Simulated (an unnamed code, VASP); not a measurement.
One calculation of SnO, two programs

```
Sn O
1.0
     3.74726    0.00000    0.00000
     0.00000    3.74726    0.00000
     0.00000    0.00000    4.77538
Sn O
2 2
Cartesian
  1.8736 0.0000 1.1869
  0.0000 1.8736 3.5885
  0.0000 0.0000 0.0000
  1.8736 1.8736 0.0000
```

Change from the starting cell: volume scaled by 0.96, ions relaxed.

Alike in both runs: functional PBE; k mesh 12 × 12 × 10; occupations fermi-dirac, width 0.05 eV; no spin polarisation.

The unnamed code relaxed the structure, and its values are those at the end. VASP's run is a single point on that final structure, the one shown.

```csv
,VASP,unnamed code
version,VASP 6.6.1,unnamed code
potentials or method,"VASP PAW PBE potentials, release 64 (Sn_d, O)","plane-wave PAW, scalar-relativistic"
plane-wave cutoff (eV),520,420
valence electrons in the cell,40,40
```

The unnamed code gave:

* pressure (GPa): 5.4
* rms of the force components (eV/Å): 0.002

Which values does VASP return?

Pressure (GPa): 5.7; rms of the force components (eV/Å): 0.037.

With one functional, cell and mesh, what is left measures potentials, basis and numerics. The unnamed code's warnings: stress scf threshold loose.

Run times:

- unnamed code: 27 s of wall time on 1 thread of an Intel Xeon 6975P-C (Granite Rapids), started by `dft run input.yaml --threads 1 --pin off --max-ram 3072MiB --backend cpu --events-out ev --progress --plain --runs-dir out`.

Each run was timed once on a shared host, so it is rough. The unnamed code's time covers its whole relaxation, of 4 steps. The unnamed code was a development build.
